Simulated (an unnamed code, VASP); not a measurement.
## TePt: VASP beside the unnamed code

File INCAR:

```
SYSTEM = TePt
PREC = Accurate ; ENCUT = 520
EDIFF = 1E-6 ; ISMEAR = -1
SIGMA = 0.05 ; LREAL = .False.
LASPH = .True. ; NELM = 100
ALGO = Normal ; ISIF = 2
LWAVE = .False. ; LCHARG = .True.
GGA = PS ; LELF = .True.
LVHAR = .True. ; NBANDS = 24
```

File KPOINTS:

```
Automatic mesh
0
Gamma
  8 8 8
  0 0 0
```

The input POSCAR:

```
TePt
1.0
    1.9682666240      1.1363792652      6.6163272091
   -1.9682666240      1.1363792652      6.6163272091
    0.0000000000     -2.2727585304      6.6163272091
Pt Te
2 2
Direct
    0.1296666667      0.1296666667      0.1296666667
    0.8703333333      0.8703333333      0.8703333333
    0.4020000000      0.4020000000      0.4020000000
    0.5980000000      0.5980000000      0.5980000000
```

The input input.yaml:

```yaml
crystal:
  lattice:
    - [1.968266624, 1.1363792652, 6.6163272091]
    - [-1.968266624, 1.1363792652, 6.6163272091]
    - [0.0, -2.2727585304, 6.6163272091]
  atoms:
    - { symbol: Pt, position: [0.1296666667, 0.1296666667, 0.1296666667] }
    - { symbol: Pt, position: [0.8703333333, 0.8703333333, 0.8703333333] }
    - { symbol: Te, position: [0.402, 0.402, 0.402] }
    - { symbol: Te, position: [0.598, 0.598, 0.598] }
kpoints:
  mp_grid: { grid: [8, 8, 8] }
scf:
  occupations: { method: fermi_dirac, width: 0.05 }
hamiltonian:
  xc: pbesol
  pseudopotentials: { kind: all_electron, lapw: { basis_error: 0.001 } }
output:
  forces: true
  stress: true
  eigenvalues: true
```

Change from the starting cell: volume scaled by 0.98.

Alike in both runs: task single point; functional PBEsol; k mesh 8 × 8 × 8; occupations fermi-dirac, width 0.05 eV; no spin polarisation.

```csv
,VASP,unnamed code
version,VASP 6.6.1,unnamed code
potentials or method,"VASP PAW PBE potentials, release 64 (Pt, Te), cutoff 520 eV","all-electron LAPW, scalar-relativistic"
```

```csv
,VASP,unnamed code,unnamed code less VASP
gap on the k mesh at the Fermi level (eV),none,none,-
pressure (GPa),2.3,2.4,+0.16
"traceless stress, the component that is largest in VASP (GPa)",-0.75,-0.78,-0.032
rms of the force components (eV/Å),0.161,0.163,+0.0027
```

VASP's potentials were made for PBE, not for PBEsol. Atom by atom the forces differ by 0.003 eV/Å (rms over components). A gap of «none» marks a metal or a gap that the smearing closes. The unnamed code ran all-electron here, and VASP with PAW potentials.

Neither program's run includes spin-orbit coupling.

Run times:

- unnamed code: 70 s of wall time on 2 threads of an Arm Neoverse V2, started by `dft run input.yaml --threads 2 --pin off --max-ram 8192MiB --backend cpu --events-out ev --progress --plain --runs-dir out`.

Each time is that of a single run on a shared host, so it is rough. A time includes anything else that the run computed. The unnamed code was a development build. These times show the scale of the cost.
